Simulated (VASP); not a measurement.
# Cr3Cd (Pm-3m) in VASP: a series of runs

Cr3Cd is run at these levels: PBE; tasks: single point, relaxation of cell and atoms.

Everything below comes from runs of VASP 6.6.1. Logs are shortened: lines on timing, memory, paths and dates and some standing lists are left out, and cuts for length are marked.

### 1 The cell of the first run

Symmetry: Pm-3m, No. 221, cubic system. The conventional cell has a = 3.785 Å, b = 3.785 Å, c = 3.785 Å, α = 90.00°, β = 90.00°, γ = 90.00°. Cr (site symmetry 4/mmm) has 8 Cr at 2.68 Å and 4 Cd at 2.68 Å within 3.5 Å. Within 3.5 Å of Cd (site symmetry m-3m) lie 12 Cr at 2.68 Å.

### 2 Single point, PBE

File INCAR:

```
PREC     = Accurate       # precision mode
ENCUT    = 520            # plane-wave cutoff, eV
EDIFF    = 1E-7           # SCF threshold, eV
ISMEAR   = 0              # smearing method
SIGMA    = 0.1            # smearing width, eV
LREAL    = F              # projectors in reciprocal space
LASPH    = T              # aspherical terms in the spheres
NELM     = 60             # most SCF steps
ALGO     = Normal         # electronic algorithm
ISIF     = 2              # what is computed and relaxed
LWAVE    = F              # write WAVECAR
LCHARG   = T              # write CHGCAR
GGA      = PE             # functional
LELF     = T              # ELF
LVHAR    = T            
NBANDS   = 32             # bands
```

File KPOINTS:

```
regular mesh
0
Gamma
  4 4 4
```

File POSCAR:

```
Cr3Cd
1.0
    3.7849599059      0.0000000000      0.0000000000
    0.0000000000      3.7849599059      0.0000000000
    0.0000000000      0.0000000000      3.7849599059
Cr Cd
3 1
Direct
    0.0000000000      0.5000000000      0.5000000000
    0.5000000000      0.0000000000      0.5000000000
    0.5000000000      0.5000000000      0.0000000000
    0.0000000000      0.0000000000      0.0000000000
```

Potentials or basis: VASP PAW PBE potentials, release 64 (Cr_pv, Cd).

Command:

```console
$ cat potpaw_PBE.64/Cr_pv/POTCAR potpaw_PBE.64/Cd/POTCAR > POTCAR
$ mpirun -np 1 vasp_std > vasp.out
```

OUTCAR:

```text
PREC = Accurate
   ENCUT = 520
   EDIFF = 1E-7
   ISMEAR = 0
   LREAL = F
   LASPH = T
   NELM = 60
   ISIF = 2
   GGA = PE

 ion  position               nearest neighbor table
   1  0.000  0.500  0.500-   2 2.68   3 2.68   4 2.68   3 2.68   4 2.68   2 2.68   4 2.68   4 2.68
                             2 2.68   3 2.68   3 2.68   2 2.68
   2  0.500  0.000  0.500-   1 2.68   3 2.68   4 2.68   3 2.68   4 2.68   1 2.68   3 2.68   3 2.68
                             1 2.68   4 2.68   4 2.68   1 2.68
   3  0.500  0.500  0.000-   1 2.68   2 2.68   4 2.68   1 2.68   2 2.68   2 2.68   4 2.68   2 2.68
                             1 2.68   4 2.68   1 2.68   4 2.68
   4  0.000  0.000  0.000-   1 2.68   2 2.68   3 2.68   1 2.68   2 2.68   1 2.68   3 2.68   1 2.68
                             2 2.68   3 2.68   2 2.68   3 2.68

  LATTYP: Found a simple cubic cell.
 ALAT       =     3.7849599059

  Lattice vectors:

 A1 = (   3.7849599059,   0.0000000000,   0.0000000000)
 A2 = (   0.0000000000,   3.7849599059,   0.0000000000)
 A3 = (   0.0000000000,   0.0000000000,   3.7849599059)

Analysis of symmetry for initial positions (statically):
=====================================================================
 Subroutine PRICEL returns:
 Original cell was already a primitive cell.

 Routine SETGRP: Setting up the symmetry group for a
 simple cubic supercell.

 Subroutine GETGRP returns: Found 48 space group operations
 (whereof 48 operations were pure point group operations)
 out of a pool of 48 trial point group operations.

The static configuration has the point symmetry O_h .

Analysis of symmetry for dynamics (positions and initial velocities):
=====================================================================
 Subroutine PRICEL returns:
 Original cell was already a primitive cell.

 Routine SETGRP: Setting up the symmetry group for a
 simple cubic supercell.

 Subroutine GETGRP returns: Found 48 space group operations
 (whereof 48 operations were pure point group operations)
 out of a pool of 48 trial point group operations.

The dynamic configuration has the point symmetry O_h .

 Subroutine INISYM returns: Found 48 space group operations
 (whereof 48 operations are pure point group operations),
 and found     1 'primitive' translations

----------------------------------------------------------------------------------------

                                     Primitive cell

  volume of cell :      54.2230

  direct lattice vectors                    reciprocal lattice vectors
     3.784959906  0.000000000  0.000000000     0.264203591  0.000000000  0.000000000
     0.000000000  3.784959906  0.000000000     0.000000000  0.264203591  0.000000000
     0.000000000  0.000000000  3.784959906     0.000000000  0.000000000  0.264203591

  length of vectors
     3.784959906  3.784959906  3.784959906     0.264203591  0.264203591  0.264203591

  position of ions in fractional coordinates (direct lattice)
     0.000000000  0.500000000  0.500000000
     0.500000000  0.000000000  0.500000000
     0.500000000  0.500000000  0.000000000
     0.000000000  0.000000000  0.000000000

  ion indices of the primitive-cell ions
   primitive index   ion index
                 1           1
                 2           2
                 3           3
                 4           4

----------------------------------------------------------------------------------------

 KPOINTS: regular mesh

Automatic generation of k-mesh.
 Grid dimensions read from file:
 generate k-points for:    4    4    4

 Generating k-lattice:

  Cartesian coordinates                     Fractional coordinates (reciprocal lattice)
     0.066050898  0.000000000  0.000000000     0.250000000  0.000000000  0.000000000
     0.000000000  0.066050898  0.000000000     0.000000000  0.250000000  0.000000000
     0.000000000  0.000000000  0.066050898     0.000000000  0.000000000  0.250000000

  Length of vectors
     0.066050898  0.066050898  0.066050898

  Shift w.r.t. Gamma in fractional coordinates (k-lattice)
     0.000000000  0.000000000  0.000000000

 Subroutine IBZKPT returns following result:
 ===========================================

 Found     10 irreducible k-points:

 Following reciprocal coordinates:
            Coordinates               Weight
  0.000000  0.000000  0.000000      1.000000
  0.250000  0.000000  0.000000      6.000000
  0.500000  0.000000  0.000000      3.000000
  0.250000  0.250000  0.000000     12.000000
  0.500000  0.250000  0.000000     12.000000
  0.500000  0.500000  0.000000      3.000000
  0.250000  0.250000  0.250000      8.000000
  0.500000  0.250000  0.250000     12.000000
  0.500000  0.500000  0.250000      6.000000
  0.500000  0.500000  0.500000      1.000000
   k-points           NKPTS =     10   k-points in BZ     NKDIM =     10   number of bands    NBANDS=     32
   number of dos      NEDOS =    301   number of ions     NIONS =      4
   total plane-waves  NPLWV =  21952
   dimension x,y,z NGX =    28 NGY =   28 NGZ =   28
   dimension x,y,z NGXF=    56 NGYF=   56 NGZF=   56
   ions per type =               3   1
   NGX,Y,Z   is equivalent  to a cutoff of  12.30, 12.30, 12.30 a.u.
   NGXF,Y,Z  is equivalent  to a cutoff of  24.60, 24.60, 24.60 a.u.
 SYSTEM =  unknown system
   PREC   = accura    normal or accurate (medium, high low for compatibility)
   ISTART =      0    job   : 0-new  1-cont  2-samecut
   ICHARG =      2    charge: 1-file 2-atom 10-const
   ISPIN  =      1    spin polarized calculation?
   LNONCOLLINEAR =      F non collinear calculations
   LSORBIT =      F    spin-orbit coupling
   LASPH  =      T    aspherical Exc in radial PAW
   ENCUT  =  520.0 eV  38.22 Ry    6.18 a.u.   7.04  7.04  7.04*2*pi/ulx,y,z
   NELM   =     60;   NELMIN=  2; NELMDL= -5     # of ELM steps
   EDIFF  = 0.1E-06   stopping-criterion for ELM
   LREAL  =      F    real-space projection
   EDIFFG = 0.1E-05   stopping-criterion for IOM
   NSW    =      0    number of steps for IOM
   IBRION =     -1    ionic relax: 0-MD 1-quasi-New 2-CG
   NFREE  =      0    steps in history (QN), initial steepest desc. (CG)
   ISIF   =      2    stress and relaxation
   ISYM   =      2    0-nonsym 1-usesym 2-fastsym
   POTIM  = 0.5000    time-step for ionic-motion
   TEBEG  =    0.0;   TEEND  =   0.0 temperature during run
   PSTRESS=    0.0 pullay stress
   NELECT =      48.0000    total number of electrons
   NUPDOWN=      -1.0000    fix difference up-down
   EMIN   =  10.00;   EMAX   =-10.00  energy-range for DOS
   EFERMI =   0.00;   METHOD = LEGACY
   ISMEAR =     0;   SIGMA  =   0.10  broadening in eV -4-tet -1-fermi 0-gaus
   EFERMI_NEDOS =   21; number of points for ismear=-14 and -15
   IALGO  =     38    algorithm
   IMIX   =      4    mixing-type and parameters
     AMIX     =   0.40;   BMIX     =  1.00
     AMIX_MAG =   1.60;   BMIX_MAG =  1.00
  volume/ion in A,a.u.               =      13.56        91.48
  Fermi-wavevector in a.u.,A,eV,Ry     =   1.571909  2.970477 33.618590  2.470897
  Thomas-Fermi vector in A             =   2.673422
   LORBIT       =      0    0 simple, 1 ext, 2 COOP (PROOUT), +10 PAW based schemes
   GGA     = PE    functional components
   LHFCALC =     F    Hartree Fock is set to
   AEXX    =    0.0000 exact exchange contribution
   IVDW    =     0    specifies the selected vdW correction
   LEPSILON=     F    determine dielectric tensor
   LRPA    =     F    only Hartree local field effects (RPA)
 non-spin polarized calculation
 Gauss-broadening in eV      SIGMA  =   0.10
  energy-cutoff  :      520.00
  volume of cell :       54.22
 maximum number of plane-waves:      1492
   NGX = 15   NGY = 15   NGZ = 15

 number of electron      47.9999944 magnetization

 Free energy of the ion-electron system (eV)
  ---------------------------------------------------
  ext. energy  EPLUGINS =         0.00000000
  ---------------------------------------------------
  free energy    TOTEN  =       -26.59002172 eV

  energy without entropy =      -26.57043727  energy(sigma->0) =      -26.58022950

 E-fermi :   8.1655     XC(G=0): -12.9936

 val. band max:        8.0614354135   @ k =   0.2500   0.2500   0.0000
 cond. band min:       8.2159056565   @ k =   0.5000   0.2500   0.2500
 fundamental gap:      0.1544702429
 Fermi energy:         8.1654540705

 k-point     1 :       0.0000    0.0000    0.0000
  band No.  band energies     occupation
      1     -34.9992      2.00000
      2     -34.9992      2.00000
      3     -34.9992      2.00000
      4     -34.7957      2.00000
      5     -34.7957      2.00000
      6     -34.7957      2.00000
[... 24 lines left out ...]
     31      10.3313      0.00000
     32      10.3313      0.00000

 k-point     2 :       0.2500    0.0000    0.0000
  band No.  band energies     occupation
      1     -34.9697      2.00000
      2     -34.9697      2.00000
      3     -34.9527      2.00000
      4     -34.8064      2.00000
      5     -34.8064      2.00000
      6     -34.7993      2.00000
[... 24 lines left out ...]
     31      10.3323      0.00000
     32      12.5594      0.00000

 k-point     3 :       0.5000    0.0000    0.0000
  band No.  band energies     occupation
      1     -34.9290      2.00000
      2     -34.9290      2.00000
      3     -34.8685      2.00000
      4     -34.8276      2.00000
      5     -34.8276      2.00000
      6     -34.8029      2.00000
[... 24 lines left out ...]
     31      10.3334      0.00000
     32      15.4602      0.00000

 k-point     4 :       0.2500    0.2500    0.0000
  band No.  band energies     occupation
      1     -34.9859      2.00000
      2     -34.9386      2.00000
      3     -34.8926      2.00000
      4     -34.8616      2.00000
      5     -34.8121      2.00000
      6     -34.7519      2.00000
[... 164 lines left out ...]
     31       9.9138      0.00000
     32      11.9593      0.00000

 k-point     9 :       0.5000    0.5000    0.2500
  band No.  band energies     occupation
      1     -35.0236      2.00000
      2     -34.9954      2.00000
      3     -34.9460      2.00000
      4     -34.9460      2.00000
      5     -34.7173      2.00000
      6     -34.7173      2.00000
[... 24 lines left out ...]
     31       9.6497      0.00000
     32      10.7423      0.00000

 k-point    10 :       0.5000    0.5000    0.5000
  band No.  band energies     occupation
      1     -35.0838      2.00000
      2     -34.9938      2.00000
      3     -34.9938      2.00000
      4     -34.9938      2.00000
      5     -34.6705      2.00000
      6     -34.6705      2.00000
[... 24 lines left out ...]
     31      10.0464      0.00000
     32      10.0464      0.00000

------------------------ aborting loop because EDIFF is reached ----------------------------------------

  FORCE on cell =-STRESS in cart. coord.  units (eV):
  Direction    XX          YY          ZZ          XY          YZ          ZX
  --------------------------------------------------------------------------------------
  -------------------------------------------------------------------------------------
  Total        0.1809410      0.1809410      0.1809410      0.0000000      0.0000000     -0.0000000
  in kB        5.3464292      5.3464292      5.3464292      0.0000000      0.0000000     -0.0000000
  external PRESSURE =       5.3464292 kB  Pullay stress =       0.0000000 kB

 VOLUME and BASIS-vectors are now :
 -----------------------------------------------------------------------------
  energy-cutoff  :      520.00
  volume of cell :       54.22
      direct lattice vectors                 reciprocal lattice vectors
     3.784959906  0.000000000  0.000000000     0.264203591  0.000000000  0.000000000
     0.000000000  3.784959906  0.000000000     0.000000000  0.264203591  0.000000000
     0.000000000  0.000000000  3.784959906     0.000000000  0.000000000  0.264203591

 POSITION                                       TOTAL-FORCE (eV/Angst)
 -----------------------------------------------------------------------------------
      0.00000      1.89248      1.89248         0.000000      0.000000      0.000000
      1.89248      0.00000      1.89248         0.000000      0.000000      0.000000
      1.89248      1.89248      0.00000         0.000000      0.000000      0.000000
      0.00000      0.00000      0.00000         0.000000      0.000000      0.000000
 -----------------------------------------------------------------------------------
    total drift:                                0.000000      0.000000      0.000000

  FREE ENERGIE OF THE ION-ELECTRON SYSTEM (eV)
  ---------------------------------------------------
  free  energy   TOTEN  =       -26.5900217188 eV

  energy  without entropy=      -26.5704372744  energy(sigma->0) =      -26.58022950
```

It took 13 s on 1 thread of Oxide Virtual Turin-like, shared host; peak memory 0.12 GiB.

Results:

- Free energy: -26.5900 eV
- Pressure: 0.5 GPa
- Band gap on the k mesh: zero (bands 24 and 25 overlap by 1.07 eV)

Caveat: the k points lie up to 0.42 Å⁻¹ apart, too coarse for converged energies and pressures of a metal; the run has no spin polarisation. Spin polarisation is off, so any magnetic state and its effect on volume and gap are missing.

### 3 Relaxation of cell and atoms, PBE

This run uses another cell than the first one, of 14.42 Å³/atom.

File INCAR:

```
SYSTEM = Cr3Cd
PREC = Accurate
ENCUT = 600
EDIFF = 1E-6
ISMEAR = 0
SIGMA = 0.1
LREAL = .FALSE.
LASPH = .TRUE.
NELM = 100
ALGO = Normal
ISIF = 3
LWAVE = .FALSE.
LCHARG = .FALSE.
GGA = PE
IBRION = 2
NSW = 90
EDIFFG = -0.04
```

File KPOINTS:

```
regular mesh
0
G
  4 4 4
  0 0 0
```

File POSCAR:

```
Cr3Cd
1.0
    3.8639997262      0.0000000000      0.0000000000
    0.0000000000      3.8639997262      0.0000000000
    0.0000000000      0.0000000000      3.8639997262
Cr Cd
3 1
Direct
    0.0000000000      0.5000000000      0.5000000000
    0.5000000000      0.0000000000      0.5000000000
    0.5000000000      0.5000000000      0.0000000000
    0.0000000000      0.0000000000      0.0000000000
```

Potentials or basis: VASP PAW PBE potentials, release 64 (Cr_pv, Cd).

Command:

```console
$ cat potpaw_PBE.64/Cr_pv/POTCAR potpaw_PBE.64/Cd/POTCAR > POTCAR
$ mpirun -np 1 vasp_std > vasp.out
```

Wall time 32 s (1 thread of Oxide Virtual Turin-like, shared host); peak memory 0.16 GiB.

It converged, with:

```
Free energy                           : -26.5927 eV
Relaxed volume                        : 13.60 Å³/atom
Relaxed cell                          : a = 3.789 Å, b = 3.789 Å, c = 3.789 Å, α = 90.00°, β = 90.00°, γ = 90.00°
Space group after relaxing (to 0.1 Å) : Pm-3m (No. 221)
Energy gained by relaxing             : 26.5 meV/atom
Ionic steps                           : 3
Pressure after relaxing               : -0.1 GPa
Band gap on the k mesh                : zero (bands 24 and 25 overlap by 1.06 eV)
```

Step by step:
```
step  energy change (eV)  largest force (eV/Å)  pressure (GPa)  volume (Å³)
   1              0.0000                0.0000           -9.51        57.69
   2              0.0420                0.0000           14.40        50.84
   3             -0.1059                0.0000           -0.07        54.38
```

Final structure:
```xyz
4
Lattice="3.7887 0.0000 0.0000 0.0000 3.7887 0.0000 0.0000 0.0000 3.7887" Properties=species:S:1:pos:R:3 pbc="T T T"
Cr    0.0000    1.8943    1.8943
Cr    1.8943    0.0000    1.8943
Cr    1.8943    1.8943    0.0000
Cd    0.0000    0.0000    0.0000
```

Levels at points of the mesh, in eV from the Fermi level:
```csv
k point,band 22,band 23,band 24,band 25,band 26,band 27
"(0.00, 0.00, 0.00)",0.63,0.63,0.63,1.35,1.35,1.87
"(0.50, 0.00, 0.00)",-0.55,-0.55,-0.32,0.33,0.36,0.45
"(0.50, 0.50, 0.00)",-1.40,-0.36,-0.36,0.13,0.20,0.20
"(0.50, 0.50, 0.50)",-0.74,-0.74,-0.74,0.30,0.63,0.63
```

Caveat: the k points lie up to 0.41 Å⁻¹ apart in the final cell, too coarse for converged energies and pressures of a metal; the run has no spin polarisation.

(Part 1 of 2 ends here.)

The gap in the log of VASP goes by the Fermi energy; the results here count the filled bands.